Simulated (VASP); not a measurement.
Here is a VASP 6.6.1 calculation.

POSCAR

```
Sr
1.0
    4.6548002383      0.0000000000      0.0000000000
   -2.3274001192      4.0311752559      0.0000000000
    0.0000000000      0.0000000000      7.6140000000
Sr
2
Direct
    0.3333333333      0.6666666667      0.2500000000
    0.6666666667      0.3333333333      0.7500000000
```

Contents of INCAR.step1:

```
SYSTEM = Sr
PREC = Accurate ; ENCUT = 520
ISMEAR = 0 ; SIGMA = 0.15
LREAL = .FALSE. ; LASPH = .TRUE.
NELM = 80 ; NBANDS = 17
GGA = PE ; ALGO = Normal
EDIFF = 1E-4 ; LWAVE = .TRUE.
LCHARG = .FALSE.
```

File INCAR.step2:

```
SYSTEM = Sr
PREC = Accurate ; ENCUT = 520
EDIFF = 1E-6 ; ISMEAR = 0
SIGMA = 0.15 ; LREAL = .FALSE.
LASPH = .TRUE. ; NELM = 80
ALGO = Normal ; ISIF = 2
LWAVE = .FALSE. ; LCHARG = .TRUE.
METAGGA = R2SCAN ; LMIXTAU = .TRUE.
LELF = .TRUE. ; LVHAR = .TRUE.
NBANDS = 17 ; ISTART = 1
```

The input KPOINTS:

```
regular mesh
0
G
  12 12 8
  0 0 0
```

Potentials or basis: VASP PAW PBE potentials, release 64 (Sr_sv).

Run with:

```sh
$ cat potpaw_PBE.64/Sr_sv/POTCAR > POTCAR
$ cp INCAR.step1 INCAR
$ mpirun -np 1 vasp_std > vasp.out
$ cp INCAR.step2 INCAR
$ mpirun -np 1 vasp_std > vasp.out
```

Q: Estimate the pressure.

A: -1.9 GPa.

Q: What does it give for the band gap on the k mesh?

A: Zero (bands 10 and 11 overlap by 0.54 eV).

Caveat: the cell differs from its parent crystal (strain +0.080 along x and y, +0.080 along z); the PAW data sets were made with another functional, which shifts forces and pressure a little.

Time and hardware: the r2SCAN single point behind this (2 atoms in its input) took 6.2 min of wall time on one MPI rank of Intel Xeon 6975P-C (Granite Rapids). The host was shared with other jobs.
